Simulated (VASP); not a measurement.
A run of VASP 6.6.1 is set up as follows.

File INCAR:

```
ALGO = Normal
EDIFF = 1E-7
EDIFFG = -0.04
ENCUT = 600
GGA = PE
IBRION = 2
ISIF = 3
ISMEAR = 0
LASPH = T
LCHARG = F
LREAL = F
LWAVE = F
NELM = 80
NSW = 90
PREC = Accurate
SIGMA = 0.1
```

The input KPOINTS:

```
k-points
0
Gamma
  4 4 2
```

POSCAR

```
TeP2
1.0
    4.3992455684      0.0000000000      0.0000000000
    0.0526369709      5.0988003739      0.0000000000
    0.0675933464      0.0279147824      8.3061052491
Te P
2 4
Direct
    0.2710398726      0.9999544599      0.4931721059
    0.2301523597      0.0009605782      0.9938426807
    0.5453105107      0.2975943572      0.1687206704
    0.9568432557      0.3032757017      0.6709853330
    0.5427088105      0.6962991163      0.1698814928
    0.9539451908      0.7019157869      0.6700643840
```

Potentials or basis: VASP PAW PBE potentials, release 64 (Te, P).

Launch:

```console
$ cat potpaw_PBE.64/Te/POTCAR potpaw_PBE.64/P/POTCAR > POTCAR
$ mpirun -np 1 vasp_std > vasp.out
```

(1) Estimate the space group after relaxing (to 0.1 Å).

(2) What does it give for the relaxed volume?

## Answers

(1) P2_1 (No. 4).

(2) 32.41 Å³/atom.

Time and hardware: the PBE cell relaxation behind this (6 atoms in its input) took 11 min (wall time) on one MPI rank of AMD EPYC 7R13 (Zen 3). The host was shared with other jobs.
